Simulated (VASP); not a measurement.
# ZnS (P6_3mc) in VASP: a series of runs

ZnS is run at these levels: PBE; tasks: single point, relaxation of shape and atoms at fixed volume.

Everything below comes from runs of VASP 6.6.1. Logs are shortened: lines on timing, memory, paths and dates and some standing lists are left out, and cuts for length are marked.

## 1. The cell of the first run

The structure is hexagonal, space group P6_3mc (No. 186). The conventional cell has a = 3.767 Å, b = 3.767 Å, c = 12.340 Å, α = 90.00°, β = 90.00°, γ = 120.00°. Within 3.1 Å of Zn (site symmetry 3m) lie 4 S at 2.31 Å. Zn (site symmetry 3m) has 4 S at 2.31 Å within 3.1 Å. S (site symmetry 3m) has 4 Zn at 2.31 Å within 3.1 Å. Within 3.1 Å of S (site symmetry 3m) lie 4 Zn at 2.31 Å.

## 2. Single point, PBE (18.96 Å³/atom)

The input, INCAR:

```
SYSTEM = ZnS
ALGO = Normal
EDIFF = 1E-7
ENCUT = 520
GGA = PE
ISIF = 2
ISMEAR = 0
LASPH = .TRUE.
LCHARG = .FALSE.
LREAL = .FALSE.
LWAVE = .FALSE.
NBANDS = 46
NELM = 80
PREC = Accurate
SIGMA = 0.02
```

The input, KPOINTS:

```
k-points
0
G
  12 12 4
  0 0 0
```

The input, POSCAR:

```
ZnS
1.0
    3.7671917611      0.0000000000      0.0000000000
   -1.8835958805      3.2624837660      0.0000000000
    0.0000000000      0.0000000000     12.3397910657
Zn S
4 4
Direct
    0.0000000000      0.0000000000      0.0001227667
    0.0000000000      0.0000000000      0.5001227667
    0.3333333333      0.6666666667      0.2500727471
    0.6666666667      0.3333333333      0.7500727471
    0.0000000000      0.0000000000      0.1872268463
    0.0000000000      0.0000000000      0.6872268463
    0.3333333333      0.6666666667      0.4375776399
    0.6666666667      0.3333333333      0.9375776399
```

Potentials or basis: VASP PAW PBE potentials, release 64 (Zn, S).

Run with:

```sh
> cat potpaw_PBE.64/Zn/POTCAR potpaw_PBE.64/S/POTCAR > POTCAR
> mpirun -np 1 vasp_std > vasp.out
```

OUTCAR:

```text
SYSTEM = ZnS
   EDIFF = 1E-7
   ENCUT = 520
   GGA = PE
   ISIF = 2
   ISMEAR = 0
   LASPH = .TRUE.
   LREAL = .FALSE.
   NELM = 80
   PREC = Accurate

 ion  position               nearest neighbor table
   1  0.000  0.000  0.000-   8 2.31   8 2.31   8 2.31   5 2.31
   2  0.000  0.000  0.500-   7 2.31   7 2.31   7 2.31   6 2.31
   3  0.333  0.667  0.250-   5 2.31   5 2.31   5 2.31   7 2.31
   4  0.667  0.333  0.750-   6 2.31   6 2.31   6 2.31   8 2.31
   5  0.000  0.000  0.187-   1 2.31   3 2.31   3 2.31   3 2.31
   6  0.000  0.000  0.687-   2 2.31   4 2.31   4 2.31   4 2.31
   7  0.333  0.667  0.438-   2 2.31   2 2.31   2 2.31   3 2.31
   8  0.667  0.333  0.938-   1 2.31   1 2.31   1 2.31   4 2.31

  LATTYP: Found a hexagonal cell.
 ALAT       =     3.7671917611
 C/A-ratio  =     3.2755940892

  Lattice vectors:

 A1 = (   3.7671917611,   0.0000000000,   0.0000000000)
 A2 = (  -1.8835958805,   3.2624837660,   0.0000000000)
 A3 = (   0.0000000000,   0.0000000000,  12.3397910657)

Analysis of symmetry for initial positions (statically):
=====================================================================
 Subroutine PRICEL returns:
 Original cell was already a primitive cell.

 Routine SETGRP: Setting up the symmetry group for a
 hexagonal supercell.

 Subroutine GETGRP returns: Found 12 space group operations
 (whereof  6 operations were pure point group operations)
 out of a pool of 24 trial point group operations.

The static configuration has the point symmetry C_3v.
 The point group associated with its full space group is C_6v.

Analysis of symmetry for dynamics (positions and initial velocities):
=====================================================================
 Subroutine PRICEL returns:
 Original cell was already a primitive cell.

 Routine SETGRP: Setting up the symmetry group for a
 hexagonal supercell.

 Subroutine GETGRP returns: Found 12 space group operations
 (whereof  6 operations were pure point group operations)
 out of a pool of 24 trial point group operations.

The dynamic configuration has the point symmetry C_3v.
 The point group associated with its full space group is C_6v.

 Subroutine INISYM returns: Found 12 space group operations
 (whereof  6 operations are pure point group operations),
 and found     1 'primitive' translations

----------------------------------------------------------------------------------------

[... 109 lines left out ...]
   NFREE  =      0    steps in history (QN), initial steepest desc. (CG)
   ISIF   =      2    stress and relaxation
   ISYM   =      2    0-nonsym 1-usesym 2-fastsym
   POTIM  = 0.5000    time-step for ionic-motion
   TEBEG  =    0.0;   TEEND  =   0.0 temperature during run
   PSTRESS=    0.0 pullay stress
   NELECT =      72.0000    total number of electrons
   NUPDOWN=      -1.0000    fix difference up-down
   EMIN   =  10.00;   EMAX   =-10.00  energy-range for DOS
   EFERMI =   0.00;   METHOD = LEGACY
   ISMEAR =     0;   SIGMA  =   0.02  broadening in eV -4-tet -1-fermi 0-gaus
   EFERMI_NEDOS =   21; number of points for ismear=-14 and -15
   IALGO  =     38    algorithm
   IMIX   =      4    mixing-type and parameters
     AMIX     =   0.40;   BMIX     =  1.00
     AMIX_MAG =   1.60;   BMIX_MAG =  1.00
  volume/ion in A,a.u.               =      18.96       127.93
  Fermi-wavevector in a.u.,A,eV,Ry     =   1.277108  2.413385 22.191176  1.631005
  Thomas-Fermi vector in A             =   2.409726
   LORBIT       =      0    0 simple, 1 ext, 2 COOP (PROOUT), +10 PAW based schemes
   GGA     = PE    functional components
   LHFCALC =     F    Hartree Fock is set to
   AEXX    =    0.0000 exact exchange contribution
   IVDW    =     0    specifies the selected vdW correction
   LEPSILON=     F    determine dielectric tensor
   LRPA    =     F    only Hartree local field effects (RPA)
 non-spin polarized calculation
 Gauss-broadening in eV      SIGMA  =   0.02
  energy-cutoff  :      520.00
  volume of cell :      151.66
 maximum number of plane-waves:      4117
 NGX is ok and might be reduce to    28

 number of electron      71.9999985 magnetization

 Free energy of the ion-electron system (eV)
  ---------------------------------------------------
  ext. energy  EPLUGINS =         0.00000000
  ---------------------------------------------------
  free energy    TOTEN  =       -27.24619862 eV

  energy without entropy =      -27.24619862  energy(sigma->0) =      -27.24619862

 E-fermi :   2.6460     XC(G=0):  -9.8157

 val. band max:        2.4971599722   @ k =   0.0000   0.0000   0.0000
 cond. band min:       4.8252410439   @ k =   0.0000   0.0000   0.0000
 fundamental gap:      2.3280810717
 Fermi energy:         2.6460321391

 k-point     1 :       0.0000    0.0000    0.0000
  band No.  band energies     occupation
      1     -10.9438      2.00000
      2     -10.4945      2.00000
      3     -10.4845      2.00000
      4      -9.9413      2.00000
      5      -4.0130      2.00000
      6      -4.0057      2.00000
[... 1165 lines left out ...]
     45       9.6247      0.00000
     46      10.2796      0.00000

 [... further k-points ...]

------------------------ aborting loop because EDIFF is reached ----------------------------------------

  FORCE on cell =-STRESS in cart. coord.  units (eV):
  Direction    XX          YY          ZZ          XY          YZ          ZX
  --------------------------------------------------------------------------------------
  -------------------------------------------------------------------------------------
  Total        4.8589740      4.8589740      4.8212568      0.0000000      0.0000000     -0.0000000
  in kB       51.3311824     51.3311824     50.9327295      0.0000000      0.0000000     -0.0000000
  external PRESSURE =      51.1983648 kB  Pullay stress =       0.0000000 kB

 VOLUME and BASIS-vectors are now :
 -----------------------------------------------------------------------------
  energy-cutoff  :      520.00
  volume of cell :      151.66
      direct lattice vectors                 reciprocal lattice vectors
     3.767191761  0.000000000  0.000000000     0.265449720  0.153257468  0.000000000
    -1.883595880  3.262483766  0.000000000     0.000000000  0.306514935  0.000000000
     0.000000000  0.000000000 12.339791066     0.000000000  0.000000000  0.081038649

 POSITION                                       TOTAL-FORCE (eV/Angst)
 -----------------------------------------------------------------------------------
      0.00000      0.00000      0.00151         0.000000     -0.000000      0.010001
      0.00000      0.00000      6.17141        -0.000000      0.000000      0.010001
     -0.00000      2.17499      3.08585        -0.000000      0.000000      0.006797
      1.88360      1.08749      9.25574         0.000000     -0.000000      0.006797
      0.00000      0.00000      2.31034        -0.000000     -0.000000     -0.008780
      0.00000      0.00000      8.48024        -0.000000      0.000000     -0.008780
     -0.00000      2.17499      5.39962        -0.000000      0.000000     -0.008017
      1.88360      1.08749     11.56951         0.000000     -0.000000     -0.008017
 -----------------------------------------------------------------------------------
    total drift:                               -0.000002     -0.000003      0.001972

  FREE ENERGIE OF THE ION-ELECTRON SYSTEM (eV)
  ---------------------------------------------------
  free  energy   TOTEN  =       -27.2461986231 eV

  energy  without entropy=      -27.2461986231  energy(sigma->0) =      -27.24619862
```

OSZICAR:

```text
N       E                     dE             d eps       ncg     rms          rms(c)
DAV:   1     0.598837618429E+03    0.59884E+03   -0.33354E+04  5244   0.191E+03
DAV:   2     0.525196560596E+02   -0.54632E+03   -0.52482E+03  5260   0.442E+02
DAV:   3    -0.251871656897E+02   -0.77707E+02   -0.76599E+02  5802   0.154E+02
[... 11 lines left out ...]
DAV:  15    -0.272461985983E+02    0.13993E-05   -0.43565E-06  6636   0.467E-02    0.379E-03
DAV:  16    -0.272461986162E+02   -0.17979E-07   -0.13380E-06  6200   0.816E-03    0.186E-03
DAV:  17    -0.272461989237E+02   -0.30749E-06   -0.53237E-07  5850   0.145E-02    0.240E-03
DAV:  18    -0.272461986577E+02    0.26607E-06   -0.18722E-07  4252   0.868E-03    0.118E-03
DAV:  19    -0.272461986231E+02    0.34575E-07   -0.21621E-07  3658   0.397E-03
   1 F= -.27246199E+02 E0= -.27246199E+02  d E =-.338718E-28
```

Wall time 15 min (1 thread of Intel Xeon Platinum 8488C (Sapphire Rapids), shared host); peak memory 0.43 GiB.

What came out:

```
Free energy            : -27.2462 eV
Pressure               : 5.1 GPa
Largest force          : 0.010 eV/Å
Band gap on the k mesh : 2.33 eV
```

Forces in eV/Å, atoms in the order of the input:
```
Zn   0.000  0.000  0.010
Zn   0.000  0.000  0.010
Zn   0.000  0.000  0.007
Zn   0.000  0.000  0.007
S    0.000  0.000 -0.009
S    0.000  0.000 -0.009
S    0.000  0.000 -0.008
S    0.000  0.000 -0.008
```

Caveat: the cell stands under pressure.

## 3. Single point, PBE (19.56 Å³/atom)

This run uses another cell than the first one, of 19.56 Å³/atom.

The input, INCAR:

```
SYSTEM = ZnS
PREC = Accurate
ENCUT = 520
EDIFF = 1E-7
ISMEAR = 0
SIGMA = 0.02
LREAL = .FALSE.
LASPH = .TRUE.
NELM = 100
ALGO = Normal
ISIF = 2
LWAVE = .FALSE.
LCHARG = .FALSE.
GGA = PE
NBANDS = 46
```

The input, KPOINTS:

```
regular mesh
0
G
  12 12 4
  0 0 0
```

The input, POSCAR:

```
ZnS
1.0
    3.8078649572      0.0000000000      0.0000000000
   -1.9039324786      3.2977077871      0.0000000000
    0.0000000000      0.0000000000     12.4630422168
Zn S
4 4
Direct
    0.0000000000      0.0000000000      0.0000503385
    0.0000000000      0.0000000000      0.5000503385
    0.3333333333      0.6666666667      0.2500245045
    0.6666666667      0.3333333333      0.7500245045
    0.0000000000      0.0000000000      0.1872897063
    0.0000000000      0.0000000000      0.6872897063
    0.3333333333      0.6666666667      0.4376354507
    0.6666666667      0.3333333333      0.9376354507
```

Potentials or basis: VASP PAW PBE potentials, release 64 (Zn, S).

Run with:

```sh
> cat potpaw_PBE.64/Zn/POTCAR potpaw_PBE.64/S/POTCAR > POTCAR
> mpirun -np 1 vasp_std > vasp.out
```

It took 11 min on 1 thread of Intel Xeon Platinum 8488C (Sapphire Rapids), shared host; peak memory 0.45 GiB.

Results (log left out):

```
Free energy            : -27.3603 eV
Pressure               : 2.4 GPa
Largest force          : 0.009 eV/Å
Band gap on the k mesh : 2.19 eV
```

Forces on the atoms (eV/Å):
```
Zn   0.000  0.000  0.009
Zn   0.000  0.000  0.009
Zn   0.000  0.000  0.005
Zn   0.000  0.000  0.005
S    0.000  0.000 -0.008
S    0.000  0.000 -0.008
S    0.000  0.000 -0.006
S    0.000  0.000 -0.006
```

Levels at points of the mesh, in eV from the valence-band top:
```csv
k point,band 32,band 33,band 34,band 35,band 36,band 37,band 38,band 39,band 40,band 41
"(0.00, 0.00, 0.00)",-0.47,-0.47,-0.04,0.00,0.00,2.19,3.21,3.42,3.66,6.34
"(0.50, 0.00, 0.00)",-1.62,-1.62,-1.60,-1.12,-0.89,3.32,3.37,3.76,4.35,4.89
"(0.00, 0.00, 0.50)",-0.77,-0.15,-0.15,-0.15,-0.15,3.04,3.04,3.34,3.34,6.29
"(0.50, 0.00, 0.50)",-2.07,-1.52,-1.52,-1.12,-1.12,3.70,3.70,4.04,4.04,4.69
```

A k mesh can miss the band edges.

## 4. Relaxation of shape and atoms at fixed volume, PBE (20.77 Å³/atom)

This run uses another cell than the first one, of 20.77 Å³/atom.

The input, INCAR:

```
  PREC = Accurate
  ENCUT = 600
  EDIFF = 1E-7
  ISMEAR = 0
  SIGMA = 0.02
  LREAL = F
  LASPH = T
  NELM = 60
  ALGO = Normal
  ISIF = 4
  LWAVE = F
  LCHARG = F
  GGA = PE
  IBRION = 2
  NSW = 50
  EDIFFG = -0.01
  KPAR = 4
```

The input, KPOINTS:

```
Automatic mesh
0
Gamma
  12 12 4
```

POSCAR, as its differences from that of step 3:

```diff
@@ -2,5 +2,5 @@
 1.0
-    3.8078649572      0.0000000000      0.0000000000
-   -1.9039324786      3.2977077871      0.0000000000
-    0.0000000000      0.0000000000     12.4630422168
+    3.8848122533      0.0000000000      0.0000000000
+   -1.9424061267      3.3643461003      0.0000000000
+    0.0000000000      0.0000000000     12.7148887007
 Zn S
```

Run with:

```sh
> cat potpaw_PBE.64/Zn/POTCAR potpaw_PBE.64/S/POTCAR > POTCAR
> mpirun -np 4 vasp_std > vasp.out
```

Run time: 3.5 min. Hardware: 4 MPI ranks of Oxide Virtual Turin-like, shared host; peak memory 0.55 GiB.

It converged, with:

```
Free energy             : -27.3753 eV
Pressure after relaxing : -1.8 GPa
Band gap on the k mesh  : 1.92 eV
```

Final structure:
```
CELL_PARAMETERS angstrom
3.88481 0.00000 0.00000
-1.94241 3.36435 0.00000
0.00000 0.00000 12.71489
ATOMIC_POSITIONS crystal
Zn 0.00000 0.00000 0.00005
Zn 0.00000 0.00000 0.50005
Zn 0.33333 0.66667 0.25002
Zn 0.66667 0.33333 0.75002
S 0.00000 0.00000 0.18729
S 0.00000 0.00000 0.68729
S 0.33333 0.66667 0.43764
S 0.66667 0.33333 0.93764
```

Levels at points of the mesh, in eV from the valence-band top:
| k point | band 32 | band 33 | band 34 | band 35 | band 36 | band 37 | band 38 | band 39 | band 40 | band 41 |
| --- | --- | --- | --- | --- | --- | --- | --- | --- | --- | --- |
| (0.00, 0.00, 0.00) | -0.42 | -0.42 | -0.04 | 0.00 | 0.00 | 1.92 | 3.10 | 3.25 | 3.47 | 6.38 |
| (0.50, 0.00, 0.00) | -1.47 | -1.46 | -1.45 | -1.01 | -0.80 | 3.27 | 3.39 | 3.78 | 4.34 | 4.84 |
| (0.00, 0.00, 0.50) | -0.70 | -0.13 | -0.13 | -0.13 | -0.13 | 2.78 | 2.78 | 3.21 | 3.21 | 6.29 |
| (0.50, 0.00, 0.50) | -1.88 | -1.39 | -1.39 | -1.01 | -1.01 | 3.68 | 3.68 | 3.98 | 3.98 | 4.69 |

A k mesh can miss the band edges.

## 5. The runs side by side

| task | cell | cutoff (eV) | gap on the mesh (eV) | pressure (GPa) | largest force (eV/Å) |
| --- | --- | --- | --- | --- | --- |
| single point | a = 3.767, b = 3.767, c = 12.340 Å, angles 90.0, 90.0, 120.0°, 8 atoms, atomic positions A | 520 | 2.33 | 5.1 | 0.01 |
| single point | a = 3.808, b = 3.808, c = 12.463 Å, angles 90.0, 90.0, 120.0°, 8 atoms, atomic positions B | 520 | 2.19 | 2.4 | 0.01 |
| relaxation of shape and atoms at fixed volume | relaxed from a = 3.885, b = 3.885, c = 12.715 Å, angles 90.0, 90.0, 120.0°, 8 atoms, atomic positions B | 600 | 1.92 | -1.8 | - |

Alike in all rows: level PBE; potentials or basis VASP PAW PBE potentials, release 64 (Zn, S); no spin polarisation; k mesh 12 × 12 × 4; smearing gaussian 0.02 eV.

Caveats: the cell stands under pressure (at least some runs).

Absolute energies hang on the potentials; compare differences alone.
